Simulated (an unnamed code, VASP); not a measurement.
Two plane-wave programs on AlGa3As4

```
Al Ga As
1.0
     4.01231    0.00000    0.00000
     0.00000    4.01030    5.66467
     0.00000   -4.01030    5.66467
Al Ga As
1 3 4
Direct
  0.00000 0.00040 0.00040
  0.50000 0.00039 0.49963
  0.50000 0.49963 0.00039
  0.00000 0.49969 0.49969
  0.50000 0.12469 0.12469
  0.00000 0.12476 0.62549
  0.00000 0.62549 0.12476
  0.50000 0.62495 0.62495
```

Alike in both runs: task single point; functional PBE0; k mesh 4 × 2 × 2; no spin polarisation.

```csv
,VASP,unnamed code
version,VASP 6.6.1,unnamed code
potentials or method,"VASP PAW PBE potentials, release 64 (Al, Ga_d, As)","plane waves, PAW"
plane-wave cutoff (eV),520,420
occupations,"gaussian, width 0.01 eV",fixed
valence electrons in the cell,62,102
```

VASP gave:

| Quantity | Value |
| --- | --- |
| gap on the k mesh at the Fermi level (eV) | 2.29 |
| pressure (GPa) | 0.0 |
| traceless stress, the component that is largest in VASP (GPa) | -0.50 |
| rms of the force components (eV/Å) | 0.028 |

**Question.** What did the unnamed code give for the same quantities?

**Answer.** gap on the k mesh at the Fermi level (eV): 2.24; pressure (GPa): 0.3; traceless stress, the component that is largest in VASP (GPa): -0.51; rms of the force components (eV/Å): 0.027.

Atom by atom the forces differ by 0.003 eV/Å (rms over components). VASP's potentials hold 62 valence electrons a cell and the unnamed code's 102, so a difference there can come from the potentials and not from the codes. The unnamed code's warnings: stress exchange threshold loose, stress scf threshold loose.

The k mesh is coarse, so the values compare programs but aren't converged.

Cost of the runs:

- unnamed code: 50 s of wall time on 4 threads of an Intel Xeon 6975P-C (Granite Rapids), started by `dft run input.yaml --threads 4 --pin off --max-ram 6451MiB --backend cpu --events-out ev --progress --plain --runs-dir out`.

Each time is that of a single run on a host shared with other jobs, which can slow it. A run may also have computed things that aren't shown. The unnamed code was a development build. These times show the scale of the cost.
